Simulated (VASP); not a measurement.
Write the native input for VASP 6.6.1 that does the following.

```
Task                   : single point
Functional             : LDA
Potentials or basis    : VASP PAW LDA potentials, release 64 (Al, Ga_d, N)
Cutoff                 : 520 eV
k mesh                 : 8 × 8 × 6
Occupations            : gaussian, width 0.02 eV
Spin                   : no spin polarisation
Dipole correction      : no
Further INCAR settings : ALGO = Normal; EDIFF = 1e-06; NBANDS = 21
```

The structure of AlGaN2 lies in POSCAR:

```
AlGaN2
1.0
    2.9283692789      0.0000000000      0.0000000000
    0.0000000000      3.0983044896      0.0000000000
    0.0000000000      0.0000000000      4.5341941337
Al Ga N
1 1 2
Direct
    0.5000000000      0.5000000000      0.5038500371
    0.0000000000      0.0000000000      0.0047776745
    0.5000000000      0.0000000000      0.7365353678
    0.0000000000      0.5000000000      0.2548369205
```

This cell differs from its parent crystal: uniaxial strain along a: -6.0 %, then relaxed in part.

These files were run (other wordings do the same):

INCAR

```
SYSTEM = AlGaN2
PREC = Accurate
ENCUT = 520
EDIFF = 1E-6
ISMEAR = 0
SIGMA = 0.02
LREAL = .FALSE.
LASPH = .TRUE.
NELM = 100
ALGO = Normal
ISIF = 2
LWAVE = .FALSE.
LCHARG = .FALSE.
GGA = CA
NBANDS = 21
```

KPOINTS

```
regular mesh
0
G
  8 8 6
  0 0 0
```

Potentials or basis: VASP PAW LDA potentials, release 64 (Al, Ga_d, N).

Launch:

```sh
$ cat potpaw_LDA.64/Al/POTCAR potpaw_LDA.64/Ga_d/POTCAR potpaw_LDA.64/N/POTCAR > POTCAR
$ mpirun -np 1 vasp_std > vasp.out
```

It gave:

```
Pressure               : 8.2 GPa
Largest force          : 0.045 eV/Å
Band gap on the k mesh : 2.70 eV (least direct gap 2.82 eV)
```

Caveat: the cell differs from its parent crystal (uniaxial strain along a: -6.0 %, then relaxed in part); the stress differs along the axes, from 1 to 23 GPa.

It took 94 s on 1 thread of Intel Xeon 8259CL, with other jobs on the host, peak memory 0.2 GiB.
